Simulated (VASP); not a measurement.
BeCd2O, 4 atoms in the cell. The structure is monoclinic, space group C2/m (No. 12). Conventional cell: a = 4.700 Å, b = 4.767 Å, c = 5.903 Å, α = 90.00°, β = 104.85°, γ = 90.00°. Within 3.1 Å of Be (site symmetry 2/m) lie 6 Cd at 2.35 to 2.95 Å. Cd (site symmetry 2/m) has 4 O at 2.35 to 2.38 Å and 2 Be at 2.95 Å within 3.1 Å. Cd (site symmetry 2/m) has 4 Be at 2.35 to 2.38 Å and 2 O at 2.95 Å within 3.1 Å. Within 3.1 Å of O (site symmetry 2/m) lie 6 Cd at 2.35 to 2.95 Å. The cell was generated, and may not be a known phase.

| Property | Result |
| --- | --- |
| Program | VASP 6.6.1 |
| Task | single point |
| Functional | PBE |
| Potentials or basis | VASP PAW PBE potentials, release 64 (Be, Cd, O) |
| Cutoff | 600 eV |
| k mesh | 6 × 6 × 4 |
| Occupations | gaussian, width 0.2 eV |
| Spin | no spin polarisation |
| Dipole correction | no |
| Further INCAR settings | ALGO = Normal; EDIFF = 1e-06; NBANDS = 24 |

Potentials or basis: VASP PAW PBE potentials, release 64 (Be, Cd, O).

Command:

```bash
$ cat potpaw_PBE.64/Be/POTCAR potpaw_PBE.64/Cd/POTCAR potpaw_PBE.64/O/POTCAR > POTCAR
$ mpirun -np 1 vasp_std > vasp.out
```

Hardware: 1 thread of Intel(R) Xeon(R) Processor (Emerald Rapids) (shared host).

Estimate the wall time of this run.

Wall time 64 s on 1 thread of Intel(R) Xeon(R) Processor (Emerald Rapids), with other jobs on the host, peak memory 0.24 GiB. Counts: scf iterations 13, k points 47.
